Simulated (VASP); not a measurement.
Here is a VASP 6.6.1 calculation.

Contents of INCAR:

```
SYSTEM = Sn3Se
  AGGAC = 1.0
  AGGAX = 1.0
  ALDAC = 0.0
  ALDAX = 1.0
  ALGO = Normal
  EDIFF = 1E-6
  ENCUT = 500
  GGA = B5
  GGA_COMPAT = .False.
  ISIF = 2
  ISMEAR = -1
  LASPH = .True.
  LCHARG = .False.
  LREAL = .False.
  LWAVE = .False.
  NBANDS = 32
  NELM = 120
  PREC = Accurate
  SIGMA = 0.1
```

KPOINTS

```
k-points
0
Gamma
  6 6 6
  0 0 0
```

File POSCAR:

```
Sn3Se
1.0
    4.7418790000      0.0000000000      0.0000000000
    0.0000000000      4.7418790000      0.0000000000
    0.0000000000      0.0000000000      4.7418790000
Sn Se
3 1
Direct
    0.0000000000      0.5000000000      0.5000000000
    0.5000000000      0.0000000000      0.5000000000
    0.5000000000      0.5000000000      0.0000000000
    0.0000000000      0.0000000000      0.0000000000
```

Potentials or basis: VASP PAW PBE potentials, release 64 (Sn_d, Se).

Command:

```bash
$ cat potpaw_PBE.64/Sn_d/POTCAR potpaw_PBE.64/Se/POTCAR > POTCAR
$ mpirun -np 1 vasp_std > vasp.out
```

Task: Estimate the band gap on the k mesh.

Result: Zero (bands 24 and 25 overlap by 2.23 eV).

Task: Estimate the pressure.

Result: 5.0 GPa.

Caveat: the cell stands under pressure; the PAW data sets were made with another functional, which shifts forces and pressure a little; spin-orbit coupling is left out, which moves the levels of the heavy elements.

Time and hardware: the BLYP single point behind this (4 atoms in its input) needed 58 s of wall time on one MPI rank of Intel Xeon 8481C. The host was shared with other jobs.
